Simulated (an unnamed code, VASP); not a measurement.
## One calculation of Sc2Si3, two programs

```xyz
5
Lattice="2.0769 1.1991 5.8940 -2.0769 1.1991 5.8940 0.0000 -2.3982 5.8940" Properties=species:S:1:pos:R:3 pbc="T T T"
Sc    0.0000    0.0000    7.1686
Sc    0.0000    0.0000   10.5135
Si    0.0000    0.0000    0.0000
Si    0.0000    0.0000    2.8453
Si    0.0000    0.0000   14.8367
```

Alike in both runs: functional PBE; k mesh 6 × 6 × 6; occupations gaussian, width 0.1 eV; no spin polarisation.

The unnamed code relaxed the structure, and its values are those at the end. VASP's run is a single point on that final structure, the one shown.

|  | VASP | unnamed code |
| --- | --- | --- |
| version | VASP 6.6.1 | unnamed code |
| potentials or method | VASP PAW PBE potentials, release 64 (Sc_sv, Si) | scalar-relativistic, plane waves, PAW |
| plane-wave cutoff (eV) | 520 | 420 |
| valence electrons in the cell | 34 | 34 |

VASP gave:

* gap on the k mesh at the Fermi level (eV): none
* pressure (GPa): 0.2

Task: Estimate the unnamed code's values.

Result: gap on the k mesh at the Fermi level (eV): none; pressure (GPa): 0.1.

A gap of «none» marks a metal or a gap that the smearing closes.

Time and hardware:

|  | unnamed code | VASP |
| --- | --- | --- |
| wall time | 47 s | not given |
| run on | 1 thread | 1 core |
| processor | Intel Xeon 6975P-C (Granite Rapids) | AMD EPYC 9R45 (Zen 5) |
| launch command | `dft run input.yaml --threads 1 --pin off --max-ram 2560MiB --backend cpu --events-out ev --progress --plain --runs-dir out` | `mpirun -np 1 vasp_std > vasp.out` |

Each time is that of a single run on a shared host, so it is rough. The unnamed code's time covers its whole relaxation, of 18 steps. The unnamed code was a development build. These times show the scale of the cost.
